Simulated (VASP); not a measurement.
# Si16O (a cell with a defect) in VASP: single point with PBE

Aim: the single point of Si16O (a cell with a defect) with PBE.

Everything below comes from runs of VASP 6.6.1. Logs are shortened: lines on timing, memory, paths and dates and some standing lists are left out, and cuts for length are marked.

## (1) The cell of the first run

The cell holds a defect, 17 atoms: a = 7.679 Å, b = 7.679 Å, c = 7.679 Å, α = 60.00°, β = 60.00°, γ = 60.00°.

## (2) Single point, PBE, collinear spin, zero start

File INCAR:

```
PREC     = Accurate       # precision mode
ENCUT    = 520            # plane-wave cutoff, eV
EDIFF    = 1E-6           # SCF threshold, eV
ISMEAR   = 0              # smearing method
SIGMA    = 0.05           # smearing width, eV
LREAL    = Auto         
LASPH    = T              # aspherical terms in the spheres
NELM     = 150            # most SCF steps
ALGO     = Normal         # electronic algorithm
ISIF     = 2              # what is computed and relaxed
LWAVE    = F              # write WAVECAR
LCHARG   = F              # write CHGCAR
ISPIN    = 2              # spin polarisation
MAGMOM   = 0 0 0 0 0 0 0 0 0 0 0 0 0 0 0 0 0 # initial moments
LORBIT   = 11             # projections on sites
GGA      = PE             # functional
NBANDS   = 53             # bands
```

File KPOINTS:

```
Automatic mesh
0
Gamma
  2 2 2
```

File POSCAR:

```
Si16O
1.0
    0.0000000000      5.4300000000      5.4300000000
    5.4300000000      0.0000000000      5.4300000000
    5.4300000000      5.4300000000      0.0000000000
Si O
16 1
Direct
   -0.0181546961     -0.0079727440      0.0227071823
    0.1126905157      0.1140997238      0.1449809392
   -0.0087071823     -0.0109406998      0.5182732965
    0.1058611418      0.1189314917      0.6480453039
   -0.0076352670      0.4853866483      0.0144231123
    0.1058775322      0.6187136280      0.1478086556
   -0.0181328729      0.4935938306      0.5211111418
    0.1128960405      0.6157639963      0.6431083794
    0.4835046041      0.0014073665      0.0104349908
    0.6066631676      0.1145390424      0.1450344383
    0.4800584715     -0.0108929098      0.5183216390
    0.6168817680      0.1078902394      0.6371213628
    0.4862011971      0.4858875691      0.0149374770
    0.5850723757      0.6406850829      0.1695802947
    0.4837049724      0.4812071823      0.5302622468
    0.6066804788      0.6158167587      0.6435631676
    0.7418171271      0.4837515654      0.0119758748
```

Potentials or basis: VASP PAW PBE potentials, release 64 (Si, O).

Run with:

```bash
cat potpaw_PBE.64/Si/POTCAR potpaw_PBE.64/O/POTCAR > POTCAR
mpirun -np 1 vasp_std > vasp.out
```

OUTCAR:

```text
PREC = Accurate
   ENCUT = 520
   EDIFF = 1E-6
   ISMEAR = 0
   LREAL = Auto
   LASPH = T
   NELM = 150
   ISIF = 2
   ISPIN = 2
   LORBIT = 11
   GGA = PE

 ion  position               nearest neighbor table
   1  0.982  0.992  0.023-   6 2.34   4 2.35  10 2.35   2 2.35
   2  0.113  0.114  0.145-   9 2.33   5 2.33   3 2.34   1 2.35
   3  0.991  0.989  0.518-   2 2.34   8 2.34   4 2.35  12 2.35
   4  0.106  0.119  0.648-  11 2.35   3 2.35   1 2.35   7 2.35
   5  0.992  0.485  0.014-  17 1.94   2 2.33   8 2.33   6 2.39  14 2.57
   6  0.106  0.619  0.148-   7 2.34   1 2.34   5 2.39  13 2.39
   7  0.982  0.494  0.521-   6 2.34   4 2.35  16 2.35   8 2.35
   8  0.113  0.616  0.643-  15 2.33   5 2.33   3 2.34   7 2.35
   9  0.484  0.001  0.010-  14 2.28   2 2.33  10 2.33  12 2.34
  10  0.607  0.115  0.145-   9 2.33  13 2.33  11 2.34   1 2.35
  11  0.480  0.989  0.518-  10 2.34  16 2.34   4 2.35  12 2.35
  12  0.617  0.108  0.637-  15 2.34   9 2.34  11 2.35   3 2.35
  13  0.486  0.486  0.015-  17 1.94  10 2.33  16 2.33   6 2.39  14 2.57
  14  0.585  0.641  0.170-  17 1.71   9 2.28  15 2.28   5 2.57  13 2.57
  15  0.484  0.481  0.530-  14 2.28   8 2.33  16 2.33  12 2.34
  16  0.607  0.616  0.644-  15 2.33  13 2.33  11 2.34   7 2.35
  17  0.742  0.484  0.012-  14 1.71   5 1.94  13 1.94

  LATTYP: Found a face centered cubic cell.
 ALAT       =    10.8600000000

  Lattice vectors:

 A1 = (   0.0000000000,   5.4300000000,   5.4300000000)
 A2 = (   5.4300000000,   0.0000000000,   5.4300000000)
 A3 = (   5.4300000000,   5.4300000000,   0.0000000000)

Analysis of symmetry for initial positions (statically):
=====================================================================
 Subroutine PRICEL returns:
 Original cell was already a primitive cell.

 Routine SETGRP: Setting up the symmetry group for a
 face centered cubic supercell.

 Subroutine GETGRP returns: Found  1 space group operations
 (whereof  1 operations were pure point group operations)
 out of a pool of 48 trial point group operations.

The static configuration has the point symmetry C_1 .

Analysis of symmetry for dynamics (positions and initial velocities):
=====================================================================
 Subroutine PRICEL returns:
 Original cell was already a primitive cell.

 Routine SETGRP: Setting up the symmetry group for a
 face centered cubic supercell.

 Subroutine GETGRP returns: Found  1 space group operations
 (whereof  1 operations were pure point group operations)
 out of a pool of 48 trial point group operations.

The dynamic configuration has the point symmetry C_1 .

Analysis of structural, dynamic, and magnetic symmetry:
=====================================================================
 Subroutine PRICEL returns:
 Original cell was already a primitive cell.

 Routine SETGRP: Setting up the symmetry group for a
 face centered cubic supercell.

 Subroutine GETGRP returns: Found  1 space group operations
 (whereof  1 operations were pure point group operations)
 out of a pool of 48 trial point group operations.

The overall configuration has the point symmetry C_1 .

 Subroutine INISYM returns: Found  1 space group operations
 (whereof  1 operations are pure point group operations),
 and found     1 'primitive' translations

----------------------------------------------------------------------------------------

                                     Primitive cell

  volume of cell :     320.2060

  direct lattice vectors                    reciprocal lattice vectors
     0.000000000  5.430000000  5.430000000    -0.092081031  0.092081031  0.092081031
     5.430000000  0.000000000  5.430000000     0.092081031 -0.092081031  0.092081031
     5.430000000  5.430000000  0.000000000     0.092081031  0.092081031 -0.092081031

  length of vectors
     7.679179644  7.679179644  7.679179644     0.159489025  0.159489025  0.159489025

  position of ions in fractional coordinates (direct lattice)
     0.981845304  0.992027256  0.022707182
[... 75 lines left out ...]
   total plane-waves  NPLWV = 216000
   dimension x,y,z NGX =    60 NGY =   60 NGZ =   60
   dimension x,y,z NGXF=   120 NGYF=  120 NGZF=  120
   ions per type =              16   1
   NGX,Y,Z   is equivalent  to a cutoff of  12.99, 12.99, 12.99 a.u.
   NGXF,Y,Z  is equivalent  to a cutoff of  25.98, 25.98, 25.98 a.u.
 SYSTEM =  unknown system
   PREC   = accura    normal or accurate (medium, high low for compatibility)
   ISTART =      0    job   : 0-new  1-cont  2-samecut
   ICHARG =      2    charge: 1-file 2-atom 10-const
   ISPIN  =      2    spin polarized calculation?
   LNONCOLLINEAR =      F non collinear calculations
   LSORBIT =      F    spin-orbit coupling
   LASPH  =      T    aspherical Exc in radial PAW
   ENCUT  =  520.0 eV  38.22 Ry    6.18 a.u.  14.28 14.28 14.28*2*pi/ulx,y,z
   NELM   =    150;   NELMIN=  2; NELMDL= -5     # of ELM steps
   EDIFF  = 0.1E-05   stopping-criterion for ELM
   LREAL  =      T    real-space projection
   EDIFFG = 0.1E-04   stopping-criterion for IOM
   NSW    =      0    number of steps for IOM
   IBRION =     -1    ionic relax: 0-MD 1-quasi-New 2-CG
   NFREE  =      0    steps in history (QN), initial steepest desc. (CG)
   ISIF   =      2    stress and relaxation
   ISYM   =      2    0-nonsym 1-usesym 2-fastsym
   POTIM  = 0.5000    time-step for ionic-motion
   TEBEG  =    0.0;   TEEND  =   0.0 temperature during run
   PSTRESS=    0.0 pullay stress
   NELECT =      70.0000    total number of electrons
   NUPDOWN=      -1.0000    fix difference up-down
   EMIN   =  10.00;   EMAX   =-10.00  energy-range for DOS
   EFERMI =   0.00;   METHOD = LEGACY
   ISMEAR =     0;   SIGMA  =   0.05  broadening in eV -4-tet -1-fermi 0-gaus
   EFERMI_NEDOS =   21; number of points for ismear=-14 and -15
   IALGO  =     38    algorithm
   IMIX   =      4    mixing-type and parameters
     AMIX     =   0.40;   BMIX     =  1.00
     AMIX_MAG =   1.60;   BMIX_MAG =  1.00
  volume/ion in A,a.u.               =      18.84       127.11
  Fermi-wavevector in a.u.,A,eV,Ry     =   0.986199  1.863645 13.232857  0.972588
  Thomas-Fermi vector in A             =   2.117562
   LORBIT       =     11    0 simple, 1 ext, 2 COOP (PROOUT), +10 PAW based schemes
   GGA     = PE    functional components
   LHFCALC =     F    Hartree Fock is set to
   AEXX    =    0.0000 exact exchange contribution
   IVDW    =     0    specifies the selected vdW correction
   LEPSILON=     F    determine dielectric tensor
   LRPA    =     F    only Hartree local field effects (RPA)
 spin polarized calculation
 Gauss-broadening in eV      SIGMA  =   0.05
  energy-cutoff  :      520.00
  volume of cell :      320.21
 maximum number of plane-waves:      8646
 NGX is ok and might be reduce to    60

 number of electron      70.0000000 magnetization      -0.0000001

 number of electron      70.0000000 magnetization       0.0000029

 Free energy of the ion-electron system (eV)
  ---------------------------------------------------
  ext. energy  EPLUGINS =         0.00000000
  ---------------------------------------------------
  free energy    TOTEN  =       -91.25501185 eV

  energy without entropy =      -91.24887773  energy(sigma->0) =      -91.25194479

 E-fermi :   6.3070     XC(G=0):  -9.5405

 val. band max:        6.2883752442   @ k =   0.0000   0.0000   0.0000
 cond. band min:       6.3257241623   @ k =   0.0000   0.0000   0.0000
 fundamental gap:      0.0373489180
 Fermi energy:         6.3070496779

 spin component 1

 k-point     1 :       0.0000    0.0000    0.0000
  band No.  band energies     occupation
      1     -14.7108      1.00000
      2      -5.7921      1.00000
      3      -4.3112      1.00000
      4      -3.8258      1.00000
      5      -3.6977      1.00000
      6      -3.2813      1.00000
[... 389 lines left out ...]
     46      10.1802      0.00000
     47      10.4114      0.00000
 Fermi energy:         6.3070496779

 spin component 2

 k-point     1 :       0.0000    0.0000    0.0000
  band No.  band energies     occupation
      1     -14.7108      1.00000
      2      -5.7921      1.00000
      3      -4.3112      1.00000
      4      -3.8258      1.00000
      5      -3.6977      1.00000
      6      -3.2813      1.00000
[... 389 lines left out ...]
     46      10.1802      0.00000
     47      10.4114      0.00000
 [bands above 47 left out]

------------------------ aborting loop because EDIFF is reached ----------------------------------------

  FORCE on cell =-STRESS in cart. coord.  units (eV):
  Direction    XX          YY          ZZ          XY          YZ          ZX
  --------------------------------------------------------------------------------------
  -------------------------------------------------------------------------------------
  Total        9.5411839      7.4088864      7.4070879     -0.0229175     -1.6701284     -0.0168990
  in kB       47.7401042     37.0709772     37.0619782     -0.1146697     -8.3566257     -0.0845557
  external PRESSURE =      40.6243532 kB  Pullay stress =       0.0000000 kB

 VOLUME and BASIS-vectors are now :
 -----------------------------------------------------------------------------
  energy-cutoff  :      520.00
  volume of cell :      320.21
      direct lattice vectors                 reciprocal lattice vectors
     0.000000000  5.430000000  5.430000000    -0.092081031  0.092081031  0.092081031
     5.430000000  0.000000000  5.430000000     0.092081031 -0.092081031  0.092081031
     5.430000000  5.430000000  0.000000000     0.092081031  0.092081031 -0.092081031

 POSITION                                       TOTAL-FORCE (eV/Angst)
 -----------------------------------------------------------------------------------
      5.51001      5.45472     10.71813         0.000998      0.000687     -0.001191
      1.40681      1.39916      1.23147         0.001023     -0.001070      0.002168
      8.18482      8.19694     10.75331        -0.002091     -0.000704     -0.001769
      4.16468      4.09371      1.22062         0.001240      0.000092      0.000703
      2.71397      5.46686      8.02419        -0.007566      0.008548      0.010934
      4.16222      1.37752      3.93453         0.003598      0.000457      0.001240
[... 9 lines left out ...]
      6.83843      6.78882      6.63816         0.000417      0.000733     -0.000321
      2.69180      4.09310      6.65484        -0.064500     -0.003693     -0.006292
 -----------------------------------------------------------------------------------
    total drift:                               -0.005775      0.011546      0.004533

  FREE ENERGIE OF THE ION-ELECTRON SYSTEM (eV)
  ---------------------------------------------------
  free  energy   TOTEN  =       -91.2550118529 eV

  energy  without entropy=      -91.2488777258  energy(sigma->0) =      -91.25194479

 total charge

# of ion       s       p       d       tot
------------------------------------------
    1        0.740   0.957   0.000   1.697
    2        0.746   0.963   0.000   1.708
    3        0.739   0.961   0.000   1.700
    4        0.738   0.962   0.000   1.700
    5        0.758   0.868   0.000   1.626
    6        0.769   0.909   0.000   1.678
[... 9 lines left out ...]
   16        0.746   0.962   0.000   1.708
   17        1.590   3.497   0.000   5.088
--------------------------------------------------
tot         13.539  18.611   0.000  32.150

 magnetization (x)

# of ion       s       p       d       tot
------------------------------------------
    1       -0.000  -0.000   0.000  -0.000
    2       -0.000   0.000   0.000  -0.000
    3       -0.000  -0.000   0.000  -0.000
    4       -0.000   0.000   0.000  -0.000
    5       -0.000   0.000   0.000  -0.000
    6       -0.000  -0.000   0.000  -0.000
[... 9 lines left out ...]
   16       -0.000   0.000   0.000  -0.000
   17       -0.000  -0.000   0.000  -0.000
--------------------------------------------------
tot         -0.000  -0.000   0.000  -0.000
```

Run time: 8.2 min. Hardware: 1 thread of Intel Xeon Platinum 8259CL at 2.50GHz (Skylake/Cascade Lake), shared host; peak memory 0.71 GiB.

Results:

```
Free energy                                           : -91.2550 eV
Pressure                                              : 4.1 GPa
Largest force                                         : 0.074 eV/Å
Band gap on the k mesh                                : 0.04 eV
Net moment                                            : 0.00 μB per cell
Valence electrons inside the program's atomic spheres : Si 1.70, 1.71, 1.63, 1.68, 1.72, 1.62, 1.67 (each value once); O 5.09
```

Forces on the atoms (eV/Å):
```
Si   0.001  0.001 -0.001
Si   0.001 -0.001  0.002
Si  -0.002 -0.001 -0.002
Si   0.001  0.000  0.001
Si  -0.008  0.009  0.011
Si   0.004  0.000  0.001
Si   0.000  0.000  0.000
Si   0.000  0.002 -0.002
Si   0.001  0.002 -0.002
Si   0.001 -0.001  0.002
Si  -0.001 -0.001  0.000
Si   0.000  0.001  0.001
Si  -0.009 -0.008 -0.008
Si   0.073  0.003  0.002
Si   0.002 -0.004  0.002
Si   0.000  0.001  0.000
O   -0.065 -0.004 -0.006
```

Caveat: the k points lie up to 0.50 Å⁻¹ apart.
